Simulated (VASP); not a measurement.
# BaTe (Fm-3m) in VASP: further runs

Runs on BaTe. Level: PBE. Tasks: single point.

Program: VASP 6.6.1. These are calculated values, not measurements. Logs are shortened: lines on timing, memory, paths and dates and some standing lists are left out, and cuts for length are marked.

## Step 1: The cell of the first run

The structure is cubic, space group Fm-3m (No. 225). Conventional cell: a = 6.820 Å, b = 6.820 Å, c = 6.820 Å, α = 90.00°, β = 90.00°, γ = 90.00°. Ba (site symmetry m-3m) has 6 Te at 3.41 Å within 4.5 Å. Te (site symmetry m-3m) has 6 Ba at 3.41 Å within 4.5 Å.

## Step 2: Single point, PBE

Contents of INCAR:

```
  PREC = Accurate
  ENCUT = 520
  EDIFF = 1E-6
  ISMEAR = -1
  SIGMA = 0.05
  LREAL = False
  LASPH = True
  NELM = 100
  ALGO = Normal
  ISIF = 2
  LWAVE = False
  LCHARG = False
  GGA = PE
  NBANDS = 15
```

Contents of KPOINTS:

```
regular mesh
0
Gamma
  3 3 3
```

Contents of POSCAR:

```
BaTe
1.0
    0.0000000000      3.4100000000      3.4100000000
    3.4100000000      0.0000000000      3.4100000000
    3.4100000000      3.4100000000      0.0000000000
Ba Te
1 1
Direct
    0.0000000000      0.0000000000      0.0000000000
    0.5000000000      0.5000000000      0.5000000000
```

Potentials or basis: VASP PAW PBE potentials, release 64 (Ba_sv, Te).

Started as:

```bash
> cat potpaw_PBE.64/Ba_sv/POTCAR potpaw_PBE.64/Te/POTCAR > POTCAR
> mpirun -np 1 vasp_std > vasp.out
```

OUTCAR:

```text
PREC = Accurate
   ENCUT = 520
   EDIFF = 1E-6
   ISMEAR = -1
   LREAL = False
   LASPH = True
   NELM = 100
   ISIF = 2
   GGA = PE

 ion  position               nearest neighbor table
   1  0.000  0.000  0.000-   2 3.41   2 3.41   2 3.41   2 3.41   2 3.41   2 3.41
   2  0.500  0.500  0.500-   1 3.41   1 3.41   1 3.41   1 3.41   1 3.41   1 3.41

  LATTYP: Found a face centered cubic cell.
 ALAT       =     6.8200000000

  Lattice vectors:

 A1 = (   0.0000000000,   3.4100000000,   3.4100000000)
 A2 = (   3.4100000000,   0.0000000000,   3.4100000000)
 A3 = (   3.4100000000,   3.4100000000,   0.0000000000)

Analysis of symmetry for initial positions (statically):
=====================================================================
 Subroutine PRICEL returns:
 Original cell was already a primitive cell.

 Routine SETGRP: Setting up the symmetry group for a
 face centered cubic supercell.

 Subroutine GETGRP returns: Found 48 space group operations
 (whereof 48 operations were pure point group operations)
 out of a pool of 48 trial point group operations.

The static configuration has the point symmetry O_h .

Analysis of symmetry for dynamics (positions and initial velocities):
=====================================================================
 Subroutine PRICEL returns:
 Original cell was already a primitive cell.

 Routine SETGRP: Setting up the symmetry group for a
 face centered cubic supercell.

 Subroutine GETGRP returns: Found 48 space group operations
 (whereof 48 operations were pure point group operations)
 out of a pool of 48 trial point group operations.

The dynamic configuration has the point symmetry O_h .

 Subroutine INISYM returns: Found 48 space group operations
 (whereof 48 operations are pure point group operations),
 and found     1 'primitive' translations

----------------------------------------------------------------------------------------

                                     Primitive cell

  volume of cell :      79.3036

  direct lattice vectors                    reciprocal lattice vectors
     0.000000000  3.410000000  3.410000000    -0.146627566  0.146627566  0.146627566
     3.410000000  0.000000000  3.410000000     0.146627566 -0.146627566  0.146627566
     3.410000000  3.410000000  0.000000000     0.146627566  0.146627566 -0.146627566

  length of vectors
     4.822468248  4.822468248  4.822468248     0.253966394  0.253966394  0.253966394

  position of ions in fractional coordinates (direct lattice)
     0.000000000  0.000000000  0.000000000
     0.500000000  0.500000000  0.500000000

  ion indices of the primitive-cell ions
   primitive index   ion index
                 1           1
                 2           2

----------------------------------------------------------------------------------------

 KPOINTS: regular mesh

Automatic generation of k-mesh.
 Grid dimensions read from file:
 generate k-points for:    3    3    3

 Generating k-lattice:

  Cartesian coordinates                     Fractional coordinates (reciprocal lattice)
    -0.048875855  0.048875855  0.048875855     0.333333333  0.000000000  0.000000000
     0.048875855 -0.048875855  0.048875855     0.000000000  0.333333333  0.000000000
     0.048875855  0.048875855 -0.048875855     0.000000000  0.000000000  0.333333333

  Length of vectors
     0.084655465  0.084655465  0.084655465

  Shift w.r.t. Gamma in fractional coordinates (k-lattice)
     0.000000000  0.000000000  0.000000000

 Subroutine IBZKPT returns following result:
 ===========================================

 Found      4 irreducible k-points:

 Following reciprocal coordinates:
            Coordinates               Weight
  0.000000  0.000000  0.000000      1.000000
  0.333333  0.000000  0.000000      8.000000
  0.333333  0.333333  0.000000      6.000000
 -0.333333  0.333333  0.000000     12.000000
   k-points           NKPTS =      4   k-points in BZ     NKDIM =      4   number of bands    NBANDS=     15
   number of dos      NEDOS =    301   number of ions     NIONS =      2
   total plane-waves  NPLWV =  46656
   dimension x,y,z NGX =    36 NGY =   36 NGZ =   36
   dimension x,y,z NGXF=    72 NGYF=   72 NGZF=   72
   ions per type =               1   1
   NGX,Y,Z   is equivalent  to a cutoff of  12.41, 12.41, 12.41 a.u.
   NGXF,Y,Z  is equivalent  to a cutoff of  24.82, 24.82, 24.82 a.u.
 SYSTEM =  unknown system
   PREC   = accura    normal or accurate (medium, high low for compatibility)
   ISTART =      0    job   : 0-new  1-cont  2-samecut
   ICHARG =      2    charge: 1-file 2-atom 10-const
   ISPIN  =      1    spin polarized calculation?
   LNONCOLLINEAR =      F non collinear calculations
   LSORBIT =      F    spin-orbit coupling
   LASPH  =      T    aspherical Exc in radial PAW
   ENCUT  =  520.0 eV  38.22 Ry    6.18 a.u.   8.97  8.97  8.97*2*pi/ulx,y,z
   NELM   =    100;   NELMIN=  2; NELMDL= -5     # of ELM steps
   EDIFF  = 0.1E-05   stopping-criterion for ELM
   LREAL  =      F    real-space projection
   EDIFFG = 0.1E-04   stopping-criterion for IOM
   NSW    =      0    number of steps for IOM
   IBRION =     -1    ionic relax: 0-MD 1-quasi-New 2-CG
   NFREE  =      0    steps in history (QN), initial steepest desc. (CG)
   ISIF   =      2    stress and relaxation
   ISYM   =      2    0-nonsym 1-usesym 2-fastsym
   POTIM  = 0.5000    time-step for ionic-motion
   TEBEG  =    0.0;   TEEND  =   0.0 temperature during run
   PSTRESS=    0.0 pullay stress
   NELECT =      16.0000    total number of electrons
   NUPDOWN=      -1.0000    fix difference up-down
   EMIN   =  10.00;   EMAX   =-10.00  energy-range for DOS
   EFERMI =   0.00;   METHOD = LEGACY
   ISMEAR =    -1;   SIGMA  =   0.05  broadening in eV -4-tet -1-fermi 0-gaus
   EFERMI_NEDOS =   21; number of points for ismear=-14 and -15
   IALGO  =     38    algorithm
   IMIX   =      4    mixing-type and parameters
     AMIX     =   0.40;   BMIX     =  1.00
     AMIX_MAG =   1.60;   BMIX_MAG =  1.00
  volume/ion in A,a.u.               =      39.65       267.58
  Fermi-wavevector in a.u.,A,eV,Ry     =   0.960175  1.814468 12.543704  0.921936
  Thomas-Fermi vector in A             =   2.089436
   LORBIT       =      0    0 simple, 1 ext, 2 COOP (PROOUT), +10 PAW based schemes
   GGA     = PE    functional components
   LHFCALC =     F    Hartree Fock is set to
   AEXX    =    0.0000 exact exchange contribution
   IVDW    =     0    specifies the selected vdW correction
   LEPSILON=     F    determine dielectric tensor
   LRPA    =     F    only Hartree local field effects (RPA)
 non-spin polarized calculation
  energy-cutoff  :      520.00
  volume of cell :       79.30
 maximum number of plane-waves:      2138
   NGX = 17   NGY = 17   NGZ = 17

 number of electron      16.0000000 magnetization

 Free energy of the ion-electron system (eV)
  ---------------------------------------------------
  ext. energy  EPLUGINS =         0.00000000
  ---------------------------------------------------
  free energy    TOTEN  =        -8.44865466 eV

  energy without entropy =       -8.44865458  energy(sigma->0) =       -8.44865462

 E-fermi :   3.6029     XC(G=0):  -8.5517

 val. band max:        2.8344009167   @ k =   0.0000   0.0000   0.0000
 cond. band min:       4.4059882431   @ k =   0.3333   0.3333   0.0000
 fundamental gap:      1.5715873264
 Fermi energy:         3.6029159238

 k-point     1 :       0.0000    0.0000    0.0000
  band No.  band energies     occupation
      1     -24.0540      2.00000
      2      -9.2248      2.00000
      3      -9.2248      2.00000
      4      -9.2248      2.00000
      5      -6.8823      2.00000
      6       2.8344      2.00000
      7       2.8344      2.00000
      8       2.8344      2.00000
      9       5.6599      0.00000
     10       5.6599      0.00000
     11       5.6599      0.00000
     12       6.0467      0.00000
     13       6.3630      0.00000
     14       6.3630      0.00000
     15       9.7934      0.00000

 k-point     2 :       0.3333    0.0000    0.0000
  band No.  band energies     occupation
      1     -24.0387      2.00000
      2      -9.6953      2.00000
      3      -9.2350      2.00000
      4      -9.2350      2.00000
      5      -6.1328      2.00000
      6       0.8129      2.00000
      7       1.7652      2.00000
      8       1.7652      2.00000
      9       6.2361      0.00000
     10       6.9733      0.00000
     11       6.9733      0.00000
     12       8.5211      0.00000
     13       9.0657      0.00000
     14       9.0657      0.00000
     15      11.3419      0.00000

 k-point     3 :       0.3333    0.3333    0.0000
  band No.  band energies     occupation
      1     -24.0337      2.00000
      2      -9.5236      2.00000
      3      -9.3105      2.00000
      4      -9.3105      2.00000
      5      -6.4875      2.00000
      6       1.1868      2.00000
      7       2.4505      2.00000
      8       2.4505      2.00000
      9       4.4060      0.00000
     10       7.0461      0.00000
     11       7.2999      0.00000
     12       8.2967      0.00000
     13       8.2967      0.00000
     14      10.1594      0.00000
     15      11.5512      0.00000

 k-point     4 :      -0.3333    0.3333    0.0000
  band No.  band energies     occupation
      1     -24.0286      2.00000
      2      -9.5921      2.00000
      3      -9.4298      2.00000
      4      -9.2791      2.00000
      5      -6.2461      2.00000
      6       1.0811      2.00000
      7       1.7716      2.00000
      8       1.7813      2.00000
      9       5.9957      0.00000
     10       7.5329      0.00000
     11       7.7247      0.00000
     12       7.9920      0.00000
     13       9.4831      0.00000
     14       9.8251      0.00000
     15      11.1575      0.00000

------------------------ aborting loop because EDIFF is reached ----------------------------------------

  FORCE on cell =-STRESS in cart. coord.  units (eV):
  Direction    XX          YY          ZZ          XY          YZ          ZX
  --------------------------------------------------------------------------------------
  -------------------------------------------------------------------------------------
  Total        2.2926711      2.2926711      2.2926711     -0.0000000      0.0000000      0.0000000
  in kB       46.3190039     46.3190039     46.3190039     -0.0000000      0.0000000      0.0000000
  external PRESSURE =      46.3190039 kB  Pullay stress =       0.0000000 kB

 VOLUME and BASIS-vectors are now :
 -----------------------------------------------------------------------------
  energy-cutoff  :      520.00
  volume of cell :       79.30
      direct lattice vectors                 reciprocal lattice vectors
     0.000000000  3.410000000  3.410000000    -0.146627566  0.146627566  0.146627566
     3.410000000  0.000000000  3.410000000     0.146627566 -0.146627566  0.146627566
     3.410000000  3.410000000  0.000000000     0.146627566  0.146627566 -0.146627566

 POSITION                                       TOTAL-FORCE (eV/Angst)
 -----------------------------------------------------------------------------------
      0.00000      0.00000      0.00000         0.000000      0.000000     -0.000000
      3.41000      3.41000      3.41000         0.000000      0.000000      0.000000
 -----------------------------------------------------------------------------------
    total drift:                                0.000000      0.000000      0.000000

  FREE ENERGIE OF THE ION-ELECTRON SYSTEM (eV)
  ---------------------------------------------------
  free  energy   TOTEN  =        -8.4486546571 eV

  energy  without entropy=       -8.4486545785  energy(sigma->0) =       -8.44865462
```

It took 4.2 s on 1 thread of AMD EPYC 9R45 (Zen 5), shared host; peak memory 0.17 GiB.

Results:

| Item | Value |
| --- | --- |
| Free energy | -8.4487 eV |
| Pressure | 4.6 GPa |
| Band gap on the k mesh | 1.57 eV (least direct gap 1.96 eV) |

Levels at points of the mesh, in eV from the valence-band top:
| k point | band 6 | band 7 | band 8 | band 9 | band 10 | band 11 |
| --- | --- | --- | --- | --- | --- | --- |
| (0.00, 0.00, 0.00) | 0.00 | 0.00 | 0.00 | 2.83 | 2.83 | 2.83 |

Caveat: the k points lie up to 0.53 Å⁻¹ apart; spin-orbit coupling is left out, which moves the levels of the heavy elements; an odd mesh through Γ misses points on the zone boundary, where band edges can lie.

## Step 3: Single point, PBE

Contents of INCAR:

```
ALGO = Normal
EDIFF = 1E-6
ENCUT = 520
GGA = PE
ISIF = 2
ISMEAR = -1
LASPH = T
LCHARG = F
LREAL = F
LWAVE = F
NBANDS = 15
NELM = 100
PREC = Accurate
SIGMA = 0.05
```

Contents of KPOINTS:

```
k-points
0
Gamma
  5 5 5
```

POSCAR is that of step 2.

Potentials or basis: VASP PAW PBE potentials, release 64 (Ba_sv, Te).

Started as:

```bash
> cat potpaw_PBE.64/Ba_sv/POTCAR potpaw_PBE.64/Te/POTCAR > POTCAR
> mpirun -np 1 vasp_std > vasp.out
```

It took 6.7 s on 1 thread of AMD EPYC 9R45 (Zen 5), shared host; peak memory 0.17 GiB.

It converged, with:

```yaml
Free_energy: -8.5098 eV
Pressure: 4.3 GPa
Band_gap_on_the_k_mesh: 1.43 eV (least direct gap 1.81 eV)
```

Levels at points of the mesh, in eV from the valence-band top:
```csv
k point,band 5,band 6,band 7,band 8,band 9,band 10,band 11,band 12
"(0.00, 0.00, 0.00)",-9.73,0.00,0.00,0.00,2.86,2.86,2.86,3.23
```

Caveat: the cell stands under pressure; spin-orbit coupling is left out, which moves the levels of the heavy elements; an odd mesh through Γ misses points on the zone boundary, where band edges can lie.
